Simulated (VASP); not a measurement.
# TiMo59S119 (a cell with a defect) in VASP: notebook, part 2 of 2

VASP 6.6.1. The steps go on from the part before.

## (5) Single point, PBE

The input, INCAR:

```
SYSTEM = TiMo59S119
PREC     = Accurate       ! precision mode
ENCUT    = 400            ! plane-wave cutoff, eV
EDIFF    = 1E-6           ! SCF threshold, eV
ISMEAR   = -1             ! smearing method
SIGMA    = 0.01           ! smearing width, eV
LREAL    = Auto         
LASPH    = .TRUE.         ! aspherical terms in the spheres
NELM     = 120            ! most SCF steps
ALGO     = Normal         ! electronic algorithm
ISIF     = 2              ! what is computed and relaxed
LWAVE    = .FALSE.        ! write WAVECAR
LCHARG   = .FALSE.        ! write CHGCAR
GGA      = PE             ! functional
NBANDS   = 871            ! bands
GGA_COMPAT= .FALSE.      
LUSENCCL = .FALSE.
```

The input, KPOINTS:

```
regular mesh
0
G
  1 1 1
  0 0 0
```

The input, POSCAR:

```
TiMo59S119
1.0
   15.6116446600      0.0000001400      0.0000000000
   -0.0000001500     16.2240970400      0.0000000000
    0.0000000000      0.0000000000     12.0827026900
Mo S Ti
59 119 1
Direct
   -0.0000864077      0.2217615557      0.2498207626
    0.0999167636      0.0552790078      0.2497617526
   -0.0001320798      0.1111561399      0.7499770732
    0.0998037091      0.2777932710      0.7500836719
    0.0006070522      0.5557403890      0.2502397086
    0.0994208549      0.3886142921      0.2502367291
[... 171 lines left out ...]
    0.9004026448      0.9441471434      0.1195050509
    0.6093330517      0.5502362253      0.2520319400
```

Potentials or basis: VASP PAW PBE potentials, release 64 (Mo_sv, S, Ti_sv).

Started as:

```sh
$ cat potpaw_PBE.64/Mo_sv/POTCAR potpaw_PBE.64/S/POTCAR potpaw_PBE.64/Ti_sv/POTCAR > POTCAR
$ mpirun -np 1 vasp_gam > vasp.out
```

OUTCAR:

```text
SYSTEM = TiMo59S119
   PREC = Accurate
   ENCUT = 400
   EDIFF = 1E-6
   ISMEAR = -1
   LREAL = Auto
   LASPH = .TRUE.
   NELM = 120
   ISIF = 2
   GGA = PE

 ion  position               nearest neighbor table
   1  1.000  0.222  0.250-  63 2.39  67 2.39 162 2.39 158 2.39  62 2.39  66 2.39  48 3.11  13 3.12
                            49 3.12   2 3.12   6 3.12  53 3.12
   2  0.100  0.055  0.250-  86 2.39  90 2.39  62 2.39  66 2.39  79 2.39  83 2.39  49 3.12   9 3.12
                            13 3.12  21 3.12  14 3.12   1 3.12
   3  1.000  0.111  0.750- 160 2.39  65 2.39 156 2.39  60 2.39  61 2.39  64 2.39   4 3.12  15 3.12
                            50 3.12  59 3.12  51 3.12  12 3.12
   4  0.100  0.278  0.750-  88 2.39  64 2.39  84 2.39  60 2.39  69 2.39  73 2.39  51 3.12   3 3.12
                            19 3.12   7 3.12  15 3.12  16 3.12
   5  0.001  0.556  0.250-  75 2.39 170 2.39  71 2.39 166 2.39  74 2.40  70 2.40  52 3.09  17 3.10
                            10 3.12  57 3.12   6 3.12  53 3.13
   6  0.099  0.389  0.250-  98 2.39  94 2.39  70 2.39  74 2.39  63 2.39  67 2.39  53 3.11   5 3.12
                             1 3.12  18 3.12  13 3.13  17 3.13
   7  1.000  0.444  0.750-  72 2.39  73 2.39  69 2.39 168 2.39 164 2.39  68 2.39  51 3.12  19 3.12
                             4 3.12  54 3.12   8 3.12  55 3.12
   8  0.100  0.611  0.750-  72 2.39  81 2.39  92 2.39  96 2.39  68 2.39  77 2.39  19 3.12  23 3.12
                             7 3.12  11 3.12  55 3.12  20 3.13
   9  0.000  0.889  0.250-  78 2.39  79 2.39  83 2.39  82 2.39 174 2.39 178 2.39   2 3.12  57 3.12
[... 25 lines left out ...]
  22  0.302  0.721  0.251- 102 2.39 125 2.40  95 2.40 106 2.40 129 2.40  99 2.40  34 3.08  29 3.08
                            17 3.13  33 3.13  10 3.14  21 3.15
  23  0.200  0.778  0.751-  81 2.39 104 2.39 101 2.39  77 2.39 100 2.39 105 2.39   8 3.12  24 3.12
                            12 3.12  20 3.12  35 3.12  11 3.13
  24  0.300  0.944  0.750- 104 2.39 123 2.39 127 2.39  89 2.39 100 2.39  85 2.39  36 3.12  23 3.12
                            15 3.12  12 3.12  27 3.12  35 3.13
  25  0.399  0.222  0.250- 110 2.39 114 2.39 111 2.39 115 2.39  87 2.39  91 2.39  18 3.11  14 3.11
                            26 3.12  13 3.12  30 3.13  37 3.14
  26  0.500  0.056  0.250- 130 2.39 126 2.39 133 2.39 137 2.39 110 2.39 114 2.39  37 3.11  25 3.12
                            33 3.12  44 3.12  14 3.13  38 3.13
  27  0.400  0.111  0.750-  89 2.39 113 2.39 109 2.39 112 2.39 108 2.39  85 2.39  16 3.12  39 3.12
                            36 3.12  15 3.12  28 3.12  24 3.12
  28  0.500  0.278  0.750- 135 2.39 112 2.39 117 2.39 120 2.39 131 2.39 108 2.39  31 3.12  40 3.12
                            16 3.12  42 3.12  39 3.12  27 3.12
[... 410 lines left out ...]

 Free energy of the ion-electron system (eV)
  ---------------------------------------------------
  ext. energy  EPLUGINS =         0.00000000
  ---------------------------------------------------
  free energy    TOTEN  =     -1293.95370154 eV

  energy without entropy =    -1293.95364831  energy(sigma->0) =    -1293.95367493

 E-fermi :   8.0756     XC(G=0): -11.0687

 val. band max:        7.9864608863   @ k =   0.0000   0.0000   0.0000
 cond. band min:       8.1647827773   @ k =   0.0000   0.0000   0.0000
 fundamental gap:      0.1783218910
 Fermi energy:         8.0756218325

 k-point     1 :       0.0000    0.0000    0.0000
  band No.  band energies     occupation
      1     -53.4714      2.00000
      2     -53.4602      2.00000
      3     -53.4578      2.00000
      4     -53.4575      2.00000
      5     -53.4559      2.00000
      6     -53.4469      2.00000
[... 780 lines left out ...]
    787       9.1668      0.00000
    788       9.2007      0.00000
 [bands above 788 left out]

------------------------ aborting loop because EDIFF is reached ----------------------------------------

  FORCE on cell =-STRESS in cart. coord.  units (eV):
  Direction    XX          YY          ZZ          XY          YZ          ZX
  --------------------------------------------------------------------------------------
  -------------------------------------------------------------------------------------
  Total      129.0037790    129.3956139     87.1114063     -0.1039525      0.1511139     -0.2856694
  in kB       67.5366839     67.7418192     45.6049858     -0.0544217      0.0791119     -0.1495550
  external PRESSURE =      60.2944963 kB  Pullay stress =       0.0000000 kB

 VOLUME and BASIS-vectors are now :
 -----------------------------------------------------------------------------
  energy-cutoff  :      400.00
  volume of cell :     3060.37
      direct lattice vectors                 reciprocal lattice vectors
    15.611644660  0.000000140  0.000000000     0.064054750  0.000000001 -0.000000000
    -0.000000150 16.224097040  0.000000000    -0.000000001  0.061636712  0.000000000
     0.000000000  0.000000000 12.082702690     0.000000000 -0.000000000  0.082762940

 POSITION                                       TOTAL-FORCE (eV/Angst)
 -----------------------------------------------------------------------------------
     15.61030      3.59788      3.01851         0.000484      0.005013      0.001823
      1.55987      0.89685      3.01780         0.003833      0.006603      0.000586
     15.60958      1.80341      9.06175         0.000515     -0.000216      0.002380
      1.55810      4.50694      9.06304         0.001255     -0.000032      0.004180
      0.00948      9.01639      3.02357         0.004630     -0.001492      0.010648
      1.55212      6.30492      3.02354         0.011452      0.007796      0.009190
[... 171 lines left out ...]
     14.05677     15.31794      1.44394        -0.007371     -0.004826      0.017606
      9.51269      8.92709      3.04523        -0.275457      0.161088     -0.056629
 -----------------------------------------------------------------------------------
    total drift:                                0.010810     -0.000043     -0.002194

  FREE ENERGIE OF THE ION-ELECTRON SYSTEM (eV)
  ---------------------------------------------------
  free  energy   TOTEN  =     -1293.9537015406 eV

  energy  without entropy=    -1293.9536483132  energy(sigma->0) =    -1293.95367493
```

Wall time 4.1 min (1 × NVIDIA H100 80GB with 1 thread of AMD EPYC 7R13 (Zen 3), shared host); peak memory 2.5 GiB.

Results:

* Free energy: -1293.9537 eV
* Pressure: 6.0 GPa
* Largest force: 1.004 eV/Å

Caveat: the k points lie up to 0.52 Å⁻¹ apart.

## (6) Summary

```tsv
cell	pressure (GPa)	largest force (eV/Å)
as given, atomic positions A	5.8	0.02
as given, atomic positions B	5.8	0.02
as given, atomic positions C	6.0	1.00
```

Alike in all rows: task single point; level PBE; potentials or basis VASP PAW PBE potentials, release 64 (Mo_sv, S, Ti_sv); no spin polarisation; k mesh 1 × 1 × 1; cutoff (eV) 400; smearing fermi-dirac 0.01 eV.

Caveats: all runs use coarse meshes.

Total energies depend on the potentials used, so only differences within one code and one set of settings carry meaning.
